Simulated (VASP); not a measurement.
BeCr2:

```
CELL_PARAMETERS angstrom
3.14527 0.00000 0.00000
-1.57263 2.72388 0.00000
0.00000 0.00000 3.39605
ATOMIC_POSITIONS crystal
Be 0.00000 0.00000 0.00000
Cr 0.33333 0.66667 0.50000
Cr 0.66667 0.33333 0.50000
```

```yaml
Program: VASP 6.6.1
Task: relaxation of cell and atoms
Functional: r2SCAN
Potentials_or_basis: VASP PAW PBE potentials, release 64 (Be, Cr_pv)
Cutoff: 600 eV
k_mesh: 6 × 6 × 6
Occupations: gaussian, width 0.1 eV
Spin: no spin polarisation
```

At the start: pressure 90.7 GPa; volume 9.70 Å³/atom.

Q: How do energy, volume and symmetry change on relaxing?

A: Over 13 steps the energy falls by 1887.4 meV/atom and the volume is 10.65 Å³/atom (+9.8 %); space group P6/mmm (No. 191, to 0.1 Å) before and after.

The path:
```tsv
step	energy change (eV)	largest force (eV/Å)	pressure (GPa)	volume (Å³)
1	0.0000	0.0000	90.73	29.10
2	-0.6550	0.0000	-32.34	57.51
3	-3.0880	0.0000	-11.84	40.92
4	-3.0932	0.0000	-10.48	40.52
5	-4.1031	0.0000	-14.00	37.89
6	-3.0737	0.0000	74.78	26.92
7	-4.5541	0.0000	-13.18	36.21
8	-5.6622	0.0000	-0.64	31.98
9	-5.6589	0.0000	0.99	31.77
10	-5.6615	0.0000	-1.06	32.13
11	-5.6620	0.0000	-0.55	32.03
12	-5.6619	0.0000	0.58	31.87
13	-5.6622	0.0000	-0.08	31.96
```

Final structure:
```
Be Cr
1.0
     3.97453    0.00000    0.00000
    -1.98726    3.44204    0.00000
     0.00000    0.00000    2.33586
Be Cr
1 2
Cartesian
  0.0000 0.0000 0.0000
  0.0000 2.2947 1.1679
  1.9873 1.1473 1.1679
```

Caveat: the k points lie up to 0.45 Å⁻¹ apart in the final cell, too coarse for converged energies and pressures of a metal; a cell axis changed by over 15 % at a fixed basis, so the end point is rough; the PAW data sets were made with another functional, which shifts forces and pressure a little; the run has no spin polarisation.

Run time: the r2SCAN cell relaxation behind this (3 atoms in its input) took 8.1 min of wall time on one MPI rank of Intel Xeon 6975P-C (Granite Rapids). Launch command: `mpirun -np 1 vasp_std > vasp.out`. The host was shared with other jobs, which can slow a run.
